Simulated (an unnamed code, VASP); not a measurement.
# One calculation of GaP, two programs

File INCAR:

```
SYSTEM = GaP
ALGO = Normal
EDIFF = 1E-6
EDIFFG = -0.01
ENCUT = 600
IBRION = 2
ISIF = 3
ISMEAR = -1
LASPH = .True.
LCHARG = .False.
LREAL = .False.
LWAVE = .False.
NELM = 80
NSW = 80
PREC = Accurate
SIGMA = 0.02
```

Contents of KPOINTS:

```
k-points
0
Gamma
  8 8 8
  0 0 0
```

Contents of POSCAR:

```
GaP
1.0
    0.0000000000      2.7252500000      2.7252500000
    2.7252500000      0.0000000000      2.7252500000
    2.7252500000      2.7252500000      0.0000000000
Ga P
1 1
Direct
    0.0000000000      0.0000000000      0.0000000000
    0.2500000000      0.2500000000      0.2500000000
```

Input for the unnamed code:

```yaml
crystal:
  lattice:
    - [0.0, 2.72525, 2.72525]
    - [2.72525, 0.0, 2.72525]
    - [2.72525, 2.72525, 0.0]
  atoms:
    - { symbol: Ga, position: [0.0, 0.0, 0.0] }
    - { symbol: P, position: [0.25, 0.25, 0.25] }
  symmetry: { tolerance: 0.0003 }
hamiltonian:
  xc: lda
  pseudopotentials: { kind: paw, paw: { folder: soft_1 } }
basis:
  ecutwfc: 420
magnetization:
  spin_polarized: false
scf:
  occupations: { method: fermi_dirac, width: 0.02 }
kpoints:
  mp_grid: { grid: [8, 8, 8], shift: [0, 0, 0] }
output:
  forces: true
  stress: true
  eigenvalues: true
relax:
  max_steps: 60
  cell: {}
```

Alike in both runs: task relaxation of cell and atoms; functional LDA; k mesh 8 × 8 × 8; occupations fermi-dirac, width 0.02 eV; no spin polarisation.

|  | VASP | unnamed code |
| --- | --- | --- |
| version | VASP 6.6.1 | unnamed code |
| potentials or method | VASP PAW LDA potentials, release 64 (Ga_d, P), cutoff 600 eV | PAW plane waves |
| valence electrons in the cell | 18 | 18 |

|  | VASP | unnamed code | unnamed code less VASP |
| --- | --- | --- | --- |
| gap on the k mesh at the Fermi level, each at its own relaxed structure (eV) | 1.43 | 1.43 | -0.001 |
| relaxed volume (Å³/atom) | 19.61 | 19.59 | -0.021 |
| relaxed cell length with the largest relative difference (Å) | 3.814 | 3.812 | -0.0014 |

LDA's correlation is that of Perdew and Zunger in VASP and of Perdew and Wang (1992) in the unnamed code.

Cost of the runs:

- unnamed code: 5.7 s of wall time on 2 threads of an Intel Xeon Platinum 8488C (Sapphire Rapids), started by `dft run input.yaml --threads 2 --pin off --max-ram 5632MiB --backend cpu --events-out ev --progress --plain --runs-dir out`.

Each time is that of a single run on a host shared with other jobs, which can slow it. The unnamed code's time covers its whole relaxation, of 5 steps. The unnamed code was a development build. These times show the scale of the cost.
